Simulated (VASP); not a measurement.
# CsBr (Fm-3m) in VASP: further runs

The runs below take CsBr through single point, with PBEsol.

Program: VASP 6.6.1. These are calculated values, not measurements. Logs are shortened: lines on timing, memory, paths and dates and some standing lists are left out, and cuts for length are marked.

**1. The cell of the first run**

It takes space group Fm-3m (No. 225, cubic). Conventional cell: a = 7.368 Å, b = 7.368 Å, c = 7.368 Å, α = 90.00°, β = 90.00°, γ = 90.00°. Cs (site symmetry m-3m) has 6 Br at 3.68 Å within 4.8 Å. Within 4.8 Å of Br (site symmetry m-3m) lie 6 Cs at 3.68 Å.

**2. Single point, PBEsol**

Input file INCAR:

```
SYSTEM = CsBr
ALGO = Normal
EDIFF = 1E-6
ENCUT = 500
GGA = PS
GGA_COMPAT = .False.
ISIF = 2
ISMEAR = 0
LASPH = .True.
LCHARG = .False.
LREAL = .False.
LWAVE = .False.
NBANDS = 15
NELM = 120
PREC = Accurate
SIGMA = 0.1
```

Input file KPOINTS:

```
k-points
0
Gamma
  4 4 4
  0 0 0
```

Input file POSCAR:

```
CsBr
1.0
    0.0000000000      3.6841415785      3.6841415785
    3.6841415785      0.0000000000      3.6841415785
    3.6841415785      3.6841415785      0.0000000000
Cs Br
1 1
Direct
    0.0000000000      0.0000000000      0.0000000000
    0.5000000000      0.5000000000      0.5000000000
```

Potentials or basis: VASP PAW PBE potentials, release 64 (Cs_sv, Br).

On the command line:

```
> cat potpaw_PBE.64/Cs_sv/POTCAR potpaw_PBE.64/Br/POTCAR > POTCAR
> mpirun -np 1 vasp_std > vasp.out
```

OUTCAR:

```text
SYSTEM = CsBr
   EDIFF = 1E-6
   ENCUT = 500
   GGA = PS
   ISIF = 2
   ISMEAR = 0
   LASPH = .True.
   LREAL = .False.
   NELM = 120
   PREC = Accurate

 ion  position               nearest neighbor table
   1  0.000  0.000  0.000-
   2  0.500  0.500  0.500-

  LATTYP: Found a face centered cubic cell.
 ALAT       =     7.3682831570

  Lattice vectors:

 A1 = (   0.0000000000,   3.6841415785,   3.6841415785)
 A2 = (   3.6841415785,   0.0000000000,   3.6841415785)
 A3 = (   3.6841415785,   3.6841415785,   0.0000000000)

Analysis of symmetry for initial positions (statically):
=====================================================================
 Subroutine PRICEL returns:
 Original cell was already a primitive cell.

 Routine SETGRP: Setting up the symmetry group for a
 face centered cubic supercell.

 Subroutine GETGRP returns: Found 48 space group operations
 (whereof 48 operations were pure point group operations)
 out of a pool of 48 trial point group operations.

The static configuration has the point symmetry O_h .

Analysis of symmetry for dynamics (positions and initial velocities):
=====================================================================
 Subroutine PRICEL returns:
 Original cell was already a primitive cell.

 Routine SETGRP: Setting up the symmetry group for a
 face centered cubic supercell.

 Subroutine GETGRP returns: Found 48 space group operations
 (whereof 48 operations were pure point group operations)
 out of a pool of 48 trial point group operations.

The dynamic configuration has the point symmetry O_h .

 Subroutine INISYM returns: Found 48 space group operations
 (whereof 48 operations are pure point group operations),
 and found     1 'primitive' translations

----------------------------------------------------------------------------------------

                                     Primitive cell

  volume of cell :     100.0090

  direct lattice vectors                    reciprocal lattice vectors
     0.000000000  3.684141578  3.684141578    -0.135716826  0.135716826  0.135716826
     3.684141578  0.000000000  3.684141578     0.135716826 -0.135716826  0.135716826
     3.684141578  3.684141578  0.000000000     0.135716826  0.135716826 -0.135716826

  length of vectors
     5.210162986  5.210162986  5.210162986     0.235068437  0.235068437  0.235068437

  position of ions in fractional coordinates (direct lattice)
     0.000000000  0.000000000  0.000000000
     0.500000000  0.500000000  0.500000000

  ion indices of the primitive-cell ions
   primitive index   ion index
                 1           1
                 2           2

----------------------------------------------------------------------------------------

 KPOINTS: k-points

Automatic generation of k-mesh.
 Grid dimensions read from file:
 generate k-points for:    4    4    4

 Generating k-lattice:

  Cartesian coordinates                     Fractional coordinates (reciprocal lattice)
    -0.033929206  0.033929206  0.033929206     0.250000000  0.000000000  0.000000000
     0.033929206 -0.033929206  0.033929206     0.000000000  0.250000000  0.000000000
     0.033929206  0.033929206 -0.033929206     0.000000000  0.000000000  0.250000000

  Length of vectors
     0.058767109  0.058767109  0.058767109

  Shift w.r.t. Gamma in fractional coordinates (k-lattice)
     0.000000000  0.000000000  0.000000000

 Subroutine IBZKPT returns following result:
 ===========================================

 Found      8 irreducible k-points:

 Following reciprocal coordinates:
            Coordinates               Weight
  0.000000  0.000000  0.000000      1.000000
  0.250000  0.000000  0.000000      8.000000
  0.500000  0.000000  0.000000      4.000000
  0.250000  0.250000  0.000000      6.000000
  0.500000  0.250000  0.000000     24.000000
 -0.250000  0.250000  0.000000     12.000000
  0.500000  0.500000  0.000000      3.000000
 -0.250000  0.500000  0.250000      6.000000
   k-points           NKPTS =      8   k-points in BZ     NKDIM =      8   number of bands    NBANDS=     15
   number of dos      NEDOS =    301   number of ions     NIONS =      2
   total plane-waves  NPLWV =  64000
   dimension x,y,z NGX =    40 NGY =   40 NGZ =   40
   dimension x,y,z NGXF=    80 NGYF=   80 NGZF=   80
   ions per type =               1   1
   NGX,Y,Z   is equivalent  to a cutoff of  12.76, 12.76, 12.76 a.u.
   NGXF,Y,Z  is equivalent  to a cutoff of  25.53, 25.53, 25.53 a.u.
 SYSTEM =  CsBr
   PREC   = accura    normal or accurate (medium, high low for compatibility)
   ISTART =      0    job   : 0-new  1-cont  2-samecut
   ICHARG =      2    charge: 1-file 2-atom 10-const
   ISPIN  =      1    spin polarized calculation?
   LNONCOLLINEAR =      F non collinear calculations
   LSORBIT =      F    spin-orbit coupling
   LASPH  =      T    aspherical Exc in radial PAW
   ENCUT  =  500.0 eV  36.75 Ry    6.06 a.u.   9.50  9.50  9.50*2*pi/ulx,y,z
   NELM   =    120;   NELMIN=  2; NELMDL= -5     # of ELM steps
   EDIFF  = 0.1E-05   stopping-criterion for ELM
   LREAL  =      F    real-space projection
   EDIFFG = 0.1E-04   stopping-criterion for IOM
   NSW    =      0    number of steps for IOM
   IBRION =     -1    ionic relax: 0-MD 1-quasi-New 2-CG
   NFREE  =      0    steps in history (QN), initial steepest desc. (CG)
   ISIF   =      2    stress and relaxation
   ISYM   =      2    0-nonsym 1-usesym 2-fastsym
   POTIM  = 0.5000    time-step for ionic-motion
   TEBEG  =    0.0;   TEEND  =   0.0 temperature during run
   PSTRESS=    0.0 pullay stress
   NELECT =      16.0000    total number of electrons
   NUPDOWN=      -1.0000    fix difference up-down
   EMIN   =  10.00;   EMAX   =-10.00  energy-range for DOS
   EFERMI =   0.00;   METHOD = LEGACY
   ISMEAR =     0;   SIGMA  =   0.10  broadening in eV -4-tet -1-fermi 0-gaus
   EFERMI_NEDOS =   21; number of points for ismear=-14 and -15
   IALGO  =     38    algorithm
   IMIX   =      4    mixing-type and parameters
     AMIX     =   0.40;   BMIX     =  1.00
     AMIX_MAG =   1.60;   BMIX_MAG =  1.00
  volume/ion in A,a.u.               =      50.00       337.45
  Fermi-wavevector in a.u.,A,eV,Ry     =   0.888727  1.679451 10.746374  0.789836
  Thomas-Fermi vector in A             =   2.010195
   LORBIT       =      0    0 simple, 1 ext, 2 COOP (PROOUT), +10 PAW based schemes
   GGA     = PS    functional components
   LHFCALC =     F    Hartree Fock is set to
   AEXX    =    0.0000 exact exchange contribution
   IVDW    =     0    specifies the selected vdW correction
   LEPSILON=     F    determine dielectric tensor
   LRPA    =     F    only Hartree local field effects (RPA)
 non-spin polarized calculation
 Gauss-broadening in eV      SIGMA  =   0.10
  energy-cutoff  :      500.00
  volume of cell :      100.01
 maximum number of plane-waves:      2637
 NGX is ok and might be reduce to    40
   NGX = 19   NGY = 19   NGZ = 19

 number of electron      15.9999997 magnetization

 Free energy of the ion-electron system (eV)
  ---------------------------------------------------
  ext. energy  EPLUGINS =         0.00000000
  ---------------------------------------------------
  free energy    TOTEN  =        -6.34260973 eV

  energy without entropy =       -6.34260973  energy(sigma->0) =       -6.34260973

 E-fermi :  -1.3184     XC(G=0):  -7.0733

 val. band max:       -1.7633712431   @ k =   0.0000   0.0000   0.0000
 cond. band min:       2.4014647944   @ k =   0.0000   0.0000   0.0000
 fundamental gap:      4.1648360375
 Fermi energy:        -1.3184480043

 k-point     1 :       0.0000    0.0000    0.0000
  band No.  band energies     occupation
      1     -21.1791      2.00000
      2     -13.7872      2.00000
      3      -7.9232      2.00000
      4      -7.9232      2.00000
      5      -7.9232      2.00000
      6      -1.7634      2.00000
      7      -1.7634      2.00000
      8      -1.7634      2.00000
      9       2.4015      0.00000
     10       4.6334      0.00000
     11       4.6334      0.00000
     12       4.6334      0.00000
     13       5.3728      0.00000
     14       5.3728      0.00000
     15       8.0824      0.00000

 k-point     2 :       0.2500    0.0000    0.0000
  band No.  band energies     occupation
      1     -21.1704      2.00000
      2     -13.8032      2.00000
      3      -7.9536      2.00000
      4      -7.9272      2.00000
      5      -7.9272      2.00000
      6      -2.1503      2.00000
      7      -1.9378      2.00000
      8      -1.9378      2.00000
      9       3.5471      0.00000
     10       4.5572      0.00000
     11       5.2467      0.00000
     12       5.2467      0.00000
     13       6.1821      0.00000
     14       6.1821      0.00000
     15       9.4339      0.00000

 k-point     3 :       0.5000    0.0000    0.0000
  band No.  band energies     occupation
      1     -21.1616      2.00000
      2     -13.8192      2.00000
      3      -7.9840      2.00000
      4      -7.9309      2.00000
      5      -7.9309      2.00000
      6      -2.4528      2.00000
      7      -2.0975      2.00000
      8      -2.0975      2.00000
      9       4.8258      0.00000
     10       4.9716      0.00000
     11       6.2990      0.00000
     12       6.2990      0.00000
     13       7.9004      0.00000
     14       7.9352      0.00000
     15       7.9353      0.00000
[... 55 lines left out ...]
 k-point     7 :       0.5000    0.5000    0.0000
  band No.  band energies     occupation
      1     -21.1573      2.00000
      2     -13.7800      2.00000
      3      -8.1944      2.00000
      4      -8.0314      2.00000
      5      -8.0314      2.00000
      6      -1.8989      2.00000
      7      -1.7992      2.00000
      8      -1.7992      2.00000
      9       3.2637      0.00000
     10       4.7339      0.00000
     11       6.2676      0.00000
     12       6.6437      0.00000
     13       6.7297      0.00000
     14       7.5445      0.00000
     15       7.5445      0.00000

 k-point     8 :      -0.2500    0.5000    0.2500
  band No.  band energies     occupation
      1     -21.1569      2.00000
      2     -13.7923      2.00000
      3      -8.1136      2.00000
      4      -8.1136      2.00000
      5      -7.9370      2.00000
      6      -2.1573      2.00000
      7      -1.8721      2.00000
      8      -1.8721      2.00000
      9       4.5393      0.00000
     10       4.5393      0.00000
     11       5.4864      0.00000
     12       6.2252      0.00000
     13       7.5579      0.00000
     14       7.5682      0.00000
     15       8.8494      0.00000

------------------------ aborting loop because EDIFF is reached ----------------------------------------

  FORCE on cell =-STRESS in cart. coord.  units (eV):
  Direction    XX          YY          ZZ          XY          YZ          ZX
  --------------------------------------------------------------------------------------
  -------------------------------------------------------------------------------------
  Total       -0.4467449     -0.4467449     -0.4467449     -0.0000000      0.0000000      0.0000000
  in kB       -7.1570036     -7.1570036     -7.1570036     -0.0000000      0.0000000      0.0000000
  external PRESSURE =      -7.1570036 kB  Pullay stress =       0.0000000 kB

 VOLUME and BASIS-vectors are now :
 -----------------------------------------------------------------------------
  energy-cutoff  :      500.00
  volume of cell :      100.01
      direct lattice vectors                 reciprocal lattice vectors
     0.000000000  3.684141578  3.684141578    -0.135716826  0.135716826  0.135716826
     3.684141578  0.000000000  3.684141578     0.135716826 -0.135716826  0.135716826
     3.684141578  3.684141578  0.000000000     0.135716826  0.135716826 -0.135716826

 POSITION                                       TOTAL-FORCE (eV/Angst)
 -----------------------------------------------------------------------------------
      0.00000      0.00000      0.00000         0.000000      0.000000      0.000000
      3.68414      3.68414      3.68414         0.000000      0.000000      0.000000
 -----------------------------------------------------------------------------------
    total drift:                                0.000000     -0.000000      0.000000

  FREE ENERGIE OF THE ION-ELECTRON SYSTEM (eV)
  ---------------------------------------------------
  free  energy   TOTEN  =        -6.3426097298 eV

  energy  without entropy=       -6.3426097298  energy(sigma->0) =       -6.34260973
```

Run time: 16 s. Hardware: 1 thread of Intel Xeon Platinum 8259CL at 2.50GHz (Skylake/Cascade Lake), shared host; peak memory 0.23 GiB.

What came out:

- Free energy: -6.3426 eV
- Pressure: -0.7 GPa
- Band gap on the k mesh: 4.16 eV, direct

Caveat: the PAW data sets were made with another functional, which shifts forces and pressure a little; spin-orbit coupling is left out, which moves the levels of the heavy elements.

**3. Single point, PBEsol**

This run uses another cell than the first one, of 46.59 Å³/atom, 0.932 times its volume.

Input file INCAR:

```
SYSTEM = CsBr
ALGO     = Normal         ! electronic algorithm
EDIFF    = 1E-6           ! SCF threshold, eV
ENCUT    = 500            ! plane-wave cutoff, eV
GGA      = PS             ! functional
GGA_COMPAT= .FALSE.      
ISIF     = 2              ! what is computed and relaxed
ISMEAR   = 0              ! smearing method
LASPH    = .TRUE.         ! aspherical terms in the spheres
LCHARG   = .FALSE.        ! write CHGCAR
LREAL    = .FALSE.        ! projectors in reciprocal space
LWAVE    = .FALSE.        ! write WAVECAR
NBANDS   = 15             ! bands
NELM     = 120            ! most SCF steps
PREC     = Accurate       ! precision mode
SIGMA    = 0.02           ! smearing width, eV
```

Input file KPOINTS:

```
k-points
0
G
  6 6 6
  0 0 0
```

Input file POSCAR:

```
CsBr
1.0
    0.0000000000      3.5982703492      3.5982703492
    3.5982703492      0.0000000000      3.5982703492
    3.5982703492      3.5982703492      0.0000000000
Cs Br
1 1
Direct
    0.0000000000      0.0000000000      0.0000000000
    0.5000000000      0.5000000000      0.5000000000
```

Potentials or basis: VASP PAW PBE potentials, release 64 (Cs_sv, Br).

On the command line:

```
> cat potpaw_PBE.64/Cs_sv/POTCAR potpaw_PBE.64/Br/POTCAR > POTCAR
> mpirun -np 1 vasp_std > vasp.out
```

Wall time 25 s (1 thread of Intel Xeon Platinum 8259CL at 2.50GHz (Skylake/Cascade Lake), shared host); peak memory 0.24 GiB.

Results (log left out):

* Free energy: -6.3582 eV
* Pressure: 0.0 GPa
* Band gap on the k mesh: 4.32 eV, direct

Levels at points of the mesh, in eV from the valence-band top:
```tsv
k point	band 4	band 5	band 6	band 7	band 8	band 9	band 10	band 11	band 12	band 13
(0.00, 0.00, 0.00)	-6.01	-6.01	0.00	0.00	0.00	4.32	6.42	6.42	6.42	7.21
(0.50, 0.00, 0.00)	-6.02	-6.02	-0.79	-0.40	-0.40	6.77	6.93	8.27	8.27	9.90
(0.50, 0.50, 0.00)	-6.15	-6.15	-0.09	-0.02	-0.02	4.95	6.74	8.18	8.72	8.79
```

Caveat: the PAW data sets were made with another functional, which shifts forces and pressure a little; spin-orbit coupling is left out, which moves the levels of the heavy elements. A hybrid or GW would open this gap; PBEsol tends to underestimate it.
